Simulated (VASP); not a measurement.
# Ta2N (P-31m) in VASP: further runs

The runs below take Ta2N through single point, with PBE.

Everything below comes from runs of VASP 6.6.1. Logs are shortened: lines on timing, memory, paths and dates and some standing lists are left out, and cuts for length are marked.

**1. The cell of the first run**

The structure is trigonal, space group P-31m (No. 162). The conventional cell has a = 5.297 Å, b = 5.297 Å, c = 4.939 Å, α = 90.00°, β = 90.00°, γ = 120.00°. Within 2.8 Å of Ta (site symmetry m) lie 3 N at 2.15 to 2.16 Å. Within 2.9 Å of N (site symmetry 32) lie 6 Ta at 2.16 Å. N (site symmetry -3m) has 6 Ta at 2.15 Å within 2.8 Å.

**2. Single point, PBE**

INCAR reads:

```
SYSTEM = Ta2N
PREC     = Accurate       ! precision mode
ENCUT    = 600            ! plane-wave cutoff, eV
EDIFF    = 1E-6           ! SCF threshold, eV
ISMEAR   = 0              ! smearing method
SIGMA    = 0.1            ! smearing width, eV
LREAL    = .False.        ! projectors in reciprocal space
LASPH    = .True.         ! aspherical terms in the spheres
NELM     = 120            ! most SCF steps
ALGO     = Normal         ! electronic algorithm
ISIF     = 2              ! what is computed and relaxed
LWAVE    = .False.        ! write WAVECAR
LCHARG   = .False.        ! write CHGCAR
GGA      = PE             ! functional
NBANDS   = 50             ! bands
GGA_COMPAT= .False.
```

KPOINTS reads:

```
regular mesh
0
Gamma
  6 6 4
  0 0 0
```

POSCAR reads:

```
Ta2N
1.0
    5.2965720514      0.0000000000      0.0000000000
   -2.6482860257      4.5869659495      0.0000000000
    0.0000000000      0.0000000000      4.9391825701
Ta N
6 3
Direct
    0.6663616700      0.6663616700      0.7536182600
    0.0000000000      0.3336383300      0.7536182600
    0.3336383300      0.0000000000      0.7536182600
    0.3336383300      0.3336383300      0.2463817400
    0.0000000000      0.6663616700      0.2463817400
    0.6663616700      0.0000000000      0.2463817400
    0.6666666700      0.3333333300      0.5000000000
    0.3333333300      0.6666666700      0.5000000000
    0.0000000000      0.0000000000      0.0000000000
```

Potentials or basis: VASP PAW PBE potentials, release 64 (Ta_pv, N).

On the command line:

```bash
$ cat potpaw_PBE.64/Ta_pv/POTCAR potpaw_PBE.64/N/POTCAR > POTCAR
$ mpirun -np 1 vasp_std > vasp.out
```

OUTCAR:

```text
SYSTEM = Ta2N
   PREC = Accurate
   ENCUT = 600
   EDIFF = 1E-6
   ISMEAR = 0
   LREAL = .False.
   LASPH = .True.
   NELM = 120
   ISIF = 2
   GGA = PE

 ion  position               nearest neighbor table
   1  0.666  0.666  0.754-   9 2.15   8 2.16   7 2.16   4 3.00   5 3.01   6 3.01   2 3.06   2 3.06
                             3 3.06   3 3.06   3 3.06   2 3.06   4 3.06   5 3.07   6 3.07
   2  0.000  0.334  0.754-   9 2.15   7 2.16   8 2.16   5 3.00   4 3.01   6 3.01   1 3.06   1 3.06
                             3 3.06   3 3.06   3 3.06   1 3.06   5 3.06   4 3.07   6 3.07
   3  0.334  0.000  0.754-   9 2.15   8 2.16   7 2.16   6 3.00   4 3.01   5 3.01   2 3.06   1 3.06
                             1 3.06   2 3.06   2 3.06   1 3.06   6 3.06   5 3.07   4 3.07
   4  0.334  0.334  0.246-   9 2.15   7 2.16   8 2.16   1 3.00   2 3.01   3 3.01   5 3.06   5 3.06
                             6 3.06   6 3.06   6 3.06   5 3.06   1 3.06   2 3.07   3 3.07
   5  0.000  0.666  0.246-   9 2.15   8 2.16   7 2.16   2 3.00   1 3.01   3 3.01   4 3.06   4 3.06
                             6 3.06   6 3.06   6 3.06   4 3.06   2 3.06   1 3.07   3 3.07
   6  0.666  0.000  0.246-   9 2.15   7 2.16   8 2.16   3 3.00   1 3.01   2 3.01   4 3.06   5 3.06
                             4 3.06   5 3.06   5 3.06   4 3.06   3 3.06   2 3.07   1 3.07
   7  0.667  0.333  0.500-   2 2.16   6 2.16   5 2.16   3 2.16   4 2.16   1 2.16
   8  0.333  0.667  0.500-   5 2.16   3 2.16   2 2.16   6 2.16   1 2.16   4 2.16
   9  0.000  0.000  0.000-   3 2.15   6 2.15   1 2.15   4 2.15   5 2.15   2 2.15

  LATTYP: Found a hexagonal cell.
 ALAT       =     5.2965720514
 C/A-ratio  =     0.9325243803

  Lattice vectors:

 A1 = (   5.2965720514,   0.0000000000,   0.0000000000)
 A2 = (  -2.6482860257,   4.5869659495,   0.0000000000)
 A3 = (   0.0000000000,   0.0000000000,   4.9391825701)

Analysis of symmetry for initial positions (statically):
=====================================================================
 Subroutine PRICEL returns:
 Original cell was already a primitive cell.

 Routine SETGRP: Setting up the symmetry group for a
 hexagonal supercell.

 Subroutine GETGRP returns: Found 12 space group operations
 (whereof 12 operations were pure point group operations)
 out of a pool of 24 trial point group operations.

The static configuration has the point symmetry D_3d.

Analysis of symmetry for dynamics (positions and initial velocities):
=====================================================================
 Subroutine PRICEL returns:
 Original cell was already a primitive cell.

 Routine SETGRP: Setting up the symmetry group for a
 hexagonal supercell.

 Subroutine GETGRP returns: Found 12 space group operations
 (whereof 12 operations were pure point group operations)
 out of a pool of 24 trial point group operations.

The dynamic configuration has the point symmetry D_3d.

 Subroutine INISYM returns: Found 12 space group operations
 (whereof 12 operations are pure point group operations),
 and found     1 'primitive' translations

----------------------------------------------------------------------------------------

                                     Primitive cell

  volume of cell :     119.9984

  direct lattice vectors                    reciprocal lattice vectors
     5.296572051  0.000000000  0.000000000     0.188801359  0.109004515  0.000000000
    -2.648286026  4.586965949  0.000000000     0.000000000  0.218009031  0.000000000
     0.000000000  0.000000000  4.939182570     0.000000000  0.000000000  0.202462652

  length of vectors
     5.296572051  5.296572051  4.939182570     0.218009031  0.218009031  0.202462652

  position of ions in fractional coordinates (direct lattice)
     0.666361670  0.666361670  0.753618260
     0.000000000  0.333638330  0.753618260
     0.333638330  0.000000000  0.753618260
     0.333638330  0.333638330  0.246381740
     0.000000000  0.666361670  0.246381740
     0.666361670  0.000000000  0.246381740
     0.666666670  0.333333330  0.500000000
     0.333333330  0.666666670  0.500000000
     0.000000000  0.000000000  0.000000000

  ion indices of the primitive-cell ions
   primitive index   ion index
                 1           1
                 2           2
                 3           3
                 4           4
                 5           5
                 6           6
                 7           7
                 8           8
                 9           9

----------------------------------------------------------------------------------------

 KPOINTS: regular mesh

Automatic generation of k-mesh.
 Grid dimensions read from file:
 generate k-points for:    6    6    4

 Generating k-lattice:

  Cartesian coordinates                     Fractional coordinates (reciprocal lattice)
     0.031466893  0.018167419  0.000000000     0.166666667  0.000000000  0.000000000
     0.000000000  0.036334838  0.000000000     0.000000000  0.166666667  0.000000000
     0.000000000  0.000000000  0.050615663     0.000000000  0.000000000  0.250000000

  Length of vectors
     0.036334838  0.036334838  0.050615663

  Shift w.r.t. Gamma in fractional coordinates (k-lattice)
     0.000000000  0.000000000  0.000000000

 Subroutine IBZKPT returns following result:
 ===========================================

 Found     24 irreducible k-points:

 Following reciprocal coordinates:
            Coordinates               Weight
  0.000000  0.000000  0.000000      1.000000
  0.166667  0.000000  0.000000      6.000000
  0.333333  0.000000  0.000000      6.000000
  0.500000  0.000000  0.000000      3.000000
  0.166667  0.166667  0.000000      6.000000
  0.333333  0.166667  0.000000     12.000000
[... 16 lines left out ...]
  0.333333  0.166667  0.500000     12.000000
  0.333333  0.333333  0.500000      2.000000
   k-points           NKPTS =     24   k-points in BZ     NKDIM =     24   number of bands    NBANDS=     50
   number of dos      NEDOS =    301   number of ions     NIONS =      9
   total plane-waves  NPLWV =  70560
   dimension x,y,z NGX =    42 NGY =   42 NGZ =   40
   dimension x,y,z NGXF=    84 NGYF=   84 NGZF=   80
   ions per type =               6   3
   NGX,Y,Z   is equivalent  to a cutoff of  13.18, 13.18, 13.46 a.u.
   NGXF,Y,Z  is equivalent  to a cutoff of  26.37, 26.37, 26.93 a.u.
 SYSTEM =  Ta2N
   PREC   = accura    normal or accurate (medium, high low for compatibility)
   ISTART =      0    job   : 0-new  1-cont  2-samecut
   ICHARG =      2    charge: 1-file 2-atom 10-const
   ISPIN  =      1    spin polarized calculation?
   LNONCOLLINEAR =      F non collinear calculations
   LSORBIT =      F    spin-orbit coupling
   LASPH  =      T    aspherical Exc in radial PAW
   ENCUT  =  600.0 eV  44.10 Ry    6.64 a.u.  10.58 10.58  9.86*2*pi/ulx,y,z
   NELM   =    120;   NELMIN=  2; NELMDL= -5     # of ELM steps
   EDIFF  = 0.1E-05   stopping-criterion for ELM
   LREAL  =      F    real-space projection
   EDIFFG = 0.1E-04   stopping-criterion for IOM
   NSW    =      0    number of steps for IOM
   IBRION =     -1    ionic relax: 0-MD 1-quasi-New 2-CG
   NFREE  =      0    steps in history (QN), initial steepest desc. (CG)
   ISIF   =      2    stress and relaxation
   ISYM   =      2    0-nonsym 1-usesym 2-fastsym
   POTIM  = 0.5000    time-step for ionic-motion
   TEBEG  =    0.0;   TEEND  =   0.0 temperature during run
   PSTRESS=    0.0 pullay stress
   NELECT =      81.0000    total number of electrons
   NUPDOWN=      -1.0000    fix difference up-down
   EMIN   =  10.00;   EMAX   =-10.00  energy-range for DOS
   EFERMI =   0.00;   METHOD = LEGACY
   ISMEAR =     0;   SIGMA  =   0.10  broadening in eV -4-tet -1-fermi 0-gaus
   EFERMI_NEDOS =   21; number of points for ismear=-14 and -15
   IALGO  =     38    algorithm
   IMIX   =      4    mixing-type and parameters
     AMIX     =   0.40;   BMIX     =  1.00
     AMIX_MAG =   1.60;   BMIX_MAG =  1.00
  volume/ion in A,a.u.               =      13.33        89.98
  Fermi-wavevector in a.u.,A,eV,Ry     =   1.436078  2.713794 28.059565  2.062320
  Thomas-Fermi vector in A             =   2.555306
   LORBIT       =      0    0 simple, 1 ext, 2 COOP (PROOUT), +10 PAW based schemes
   GGA     = PE    functional components
   LHFCALC =     F    Hartree Fock is set to
   AEXX    =    0.0000 exact exchange contribution
   IVDW    =     0    specifies the selected vdW correction
   LEPSILON=     F    determine dielectric tensor
   LRPA    =     F    only Hartree local field effects (RPA)
 non-spin polarized calculation
 Gauss-broadening in eV      SIGMA  =   0.10
  energy-cutoff  :      600.00
  volume of cell :      120.00
 maximum number of plane-waves:      4039
   NGX = 21   NGY = 21   NGZ = 19

 number of electron      81.0000003 magnetization

 Free energy of the ion-electron system (eV)
  ---------------------------------------------------
  ext. energy  EPLUGINS =         0.00000000
  ---------------------------------------------------
  free energy    TOTEN  =      -104.19739316 eV

  energy without entropy =     -104.18614283  energy(sigma->0) =     -104.19176800

 E-fermi :   7.4469     XC(G=0): -12.9556

 val. band max:        7.4364605420   @ k =   0.1667   0.1667   0.0000
 cond. band min:       7.4665433039   @ k =   0.1667   0.0000   0.5000
 fundamental gap:      0.0300827619
 Fermi energy:         7.4469250971

 k-point     1 :       0.0000    0.0000    0.0000
  band No.  band energies     occupation
      1     -28.2518      2.00000
      2     -27.8755      2.00000
      3     -27.7195      2.00000
      4     -27.7195      2.00000
      5     -27.6937      2.00000
      6     -27.6937      2.00000
[... 42 lines left out ...]
     49      10.4243      0.00000
     50      11.0635      0.00000
[... 1217 lines left out ...]
     49      10.4190      0.00000
     50      10.4210      0.00000

------------------------ aborting loop because EDIFF is reached ----------------------------------------

  FORCE on cell =-STRESS in cart. coord.  units (eV):
  Direction    XX          YY          ZZ          XY          YZ          ZX
  --------------------------------------------------------------------------------------
  -------------------------------------------------------------------------------------
  Total        2.5270913      2.5270913      2.2351214      0.0000000      0.0000000     -0.0000000
  in kB       33.7408518     33.7408518     29.8425693      0.0000000      0.0000000     -0.0000000
  external PRESSURE =      32.4414243 kB  Pullay stress =       0.0000000 kB

 VOLUME and BASIS-vectors are now :
 -----------------------------------------------------------------------------
  energy-cutoff  :      600.00
  volume of cell :      120.00
      direct lattice vectors                 reciprocal lattice vectors
     5.296572051  0.000000000  0.000000000     0.188801359  0.109004515  0.000000000
    -2.648286026  4.586965949  0.000000000     0.000000000  0.218009031  0.000000000
     0.000000000  0.000000000  4.939182570     0.000000000  0.000000000  0.202462652

 POSITION                                       TOTAL-FORCE (eV/Angst)
 -----------------------------------------------------------------------------------
      1.76472      3.05658      3.72226         0.018119      0.031383     -0.010420
     -0.88357      1.53039      3.72226         0.018119     -0.031383     -0.010420
      1.76714      0.00000      3.72226        -0.036237      0.000000     -0.010420
      0.88357      1.53039      1.21692        -0.018119     -0.031383      0.010420
     -1.76472      3.05658      1.21692        -0.018119      0.031383      0.010420
      3.52943      0.00000      1.21692         0.036237     -0.000000      0.010420
      2.64829      1.52899      2.46959        -0.000000     -0.000000     -0.000000
     -0.00000      3.05798      2.46959        -0.000000     -0.000000     -0.000000
      0.00000      0.00000      0.00000        -0.000000      0.000000     -0.000000
 -----------------------------------------------------------------------------------
    total drift:                                0.000000     -0.000000      0.000000

  FREE ENERGIE OF THE ION-ELECTRON SYSTEM (eV)
  ---------------------------------------------------
  free  energy   TOTEN  =      -104.1973931640 eV

  energy  without entropy=     -104.1861428300  energy(sigma->0) =     -104.19176800
```

Run time: 4.7 min. Hardware: 1 thread of Oxide Virtual Turin-like, shared host; peak memory 0.29 GiB.

What came out:

```
Free energy            : -104.1974 eV
Pressure               : 3.2 GPa
Largest force          : 0.038 eV/Å
Band gap on the k mesh : zero (an odd number of electrons rules out a gap without spin polarisation)
```

Forces in eV/Å, atoms in the order of the input:
```
Ta   0.018  0.031 -0.010
Ta   0.018 -0.031 -0.010
Ta  -0.036  0.000 -0.010
Ta  -0.018 -0.031  0.010
Ta  -0.018  0.031  0.010
Ta   0.036  0.000  0.010
N    0.000  0.000  0.000
N    0.000  0.000  0.000
N    0.000  0.000  0.000
```

Stress tensor (GPa, compression positive):
```
3.37 0.00 0.00
0.00 3.37 0.00
0.00 0.00 2.98
```

Caveat: the cell stands under pressure; spin-orbit coupling is left out, which moves the levels of the heavy elements.

**3. Single point, PBE**

This run uses another cell than the first one, of 13.47 Å³/atom.

INCAR reads:

```
SYSTEM = Ta2N
PREC = Accurate
ENCUT = 600
EDIFF = 1E-6
ISMEAR = 0
SIGMA = 0.1
LREAL = .False.
LASPH = .True.
NELM = 120
ALGO = Normal
ISIF = 2
LWAVE = .False.
LCHARG = .False.
GGA = PE
NBANDS = 50
GGA_COMPAT = .False.
```

KPOINTS reads:

```
Automatic mesh
0
Gamma
  9 9 8
  0 0 0
```

POSCAR reads:

```
Ta2N
1.0
    5.3140726747      0.0000000000      0.0000000000
   -2.6570363373      4.6021219338      0.0000000000
    0.0000000000      0.0000000000      4.9556489437
Ta N
6 3
Direct
    0.6670723593      0.6670723593      0.7528547364
    0.0000000000      0.3329276407      0.7528547364
    0.3329276407      0.0000000000      0.7528547364
    0.3329276407      0.3329276407      0.2471452636
    0.0000000000      0.6670723593      0.2471452636
    0.6670723593      0.0000000000      0.2471452636
    0.6666666667      0.3333333333      0.5000000000
    0.3333333333      0.6666666667      0.5000000000
    0.0000000000      0.0000000000      0.0000000000
```

Potentials or basis: VASP PAW PBE potentials, release 64 (Ta_pv, N).

On the command line:

```bash
$ cat potpaw_PBE.64/Ta_pv/POTCAR potpaw_PBE.64/N/POTCAR > POTCAR
$ mpirun -np 1 vasp_std > vasp.out
```

Run time: 9.7 min. Hardware: 1 thread of Oxide Virtual Turin-like, shared host; peak memory 0.51 GiB.

It converged, with:

```
Free energy            : -104.1721 eV
Pressure               : 0.5 GPa
Largest force          : 0.020 eV/Å
Band gap on the k mesh : zero (an odd number of electrons rules out a gap without spin polarisation)
```

Forces on the atoms (eV/Å):
```
Ta  -0.002 -0.004  0.019
Ta  -0.002  0.004  0.019
Ta   0.005  0.000  0.019
Ta   0.002  0.004 -0.019
Ta   0.002 -0.004 -0.019
Ta  -0.005  0.000 -0.019
N    0.000  0.000  0.000
N    0.000  0.000  0.000
N    0.000  0.000  0.000
```

Levels at points of the mesh, in eV from the Fermi level:
| k point | band 37 | band 38 | band 39 | band 40 | band 41 | band 42 | band 43 | band 44 | band 45 | band 46 |
| --- | --- | --- | --- | --- | --- | --- | --- | --- | --- | --- |
| (0.00, 0.00, 0.00) | -1.66 | -0.79 | -0.47 | -0.47 | -0.37 | -0.10 | -0.10 | 0.70 | 0.70 | 1.69 |
| (0.00, 0.00, 0.50) | -1.74 | -1.74 | -1.39 | -1.39 | -0.95 | 0.60 | 0.60 | 0.83 | 2.02 | 2.02 |

Caveat: spin-orbit coupling is left out, which moves the levels of the heavy elements.

The gap in the log of VASP goes by the Fermi energy; the results here count the filled bands.